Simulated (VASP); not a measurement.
AlAs: single point with PBEsol

Crystal: AlAs.

```xyz
2
Lattice="-0.0231 2.8205 2.8205 2.8205 -0.0231 2.8205 2.8205 2.8205 -0.0231" Properties=species:S:1:pos:R:3 pbc="T T T"
Al   -0.0037   -0.0037   -0.0037
As    1.4081    1.4081    1.4081
```

This cell differs from its parent crystal: strained cell.

```yaml
Program: VASP 6.6.1
Task: single point
Functional: PBEsol
Potentials_or_basis: VASP PAW PBE potentials, release 64 (Al, As)
Cutoff: 500 eV
k_mesh: 9 × 9 × 9
Occupations: gaussian, width 0.02 eV
Spin: no spin polarisation
Dipole_correction: no
Further_INCAR_settings: ALGO = Normal; EDIFF = 1e-06; NBANDS = 11
```

| Item | Value |
| --- | --- |
| Pressure | 0.7 GPa |
| Band gap on the k mesh | 1.32 eV (least direct gap 1.89 eV) |

Stress tensor (GPa, compression positive):
```
0.69 0.42 0.42
0.42 0.69 0.42
0.42 0.42 0.69
```

Levels at points of the mesh, in eV from the valence-band top:
```tsv
k point	band 1	band 2	band 3	band 4	band 5	band 6	band 7	band 8
(0.00, 0.00, 0.00)	-11.95	-0.10	-0.10	0.00	1.89	4.15	4.15	4.29
```

Wall time 50 s on 1 thread of AMD EPYC 7R13, with other jobs on the host, peak memory 0.16 GiB.

Caveat: the cell differs from its parent crystal (strained cell); the PAW data sets were made with another functional, which shifts forces and pressure a little; an odd mesh through Γ misses points on the zone boundary, where band edges can lie.
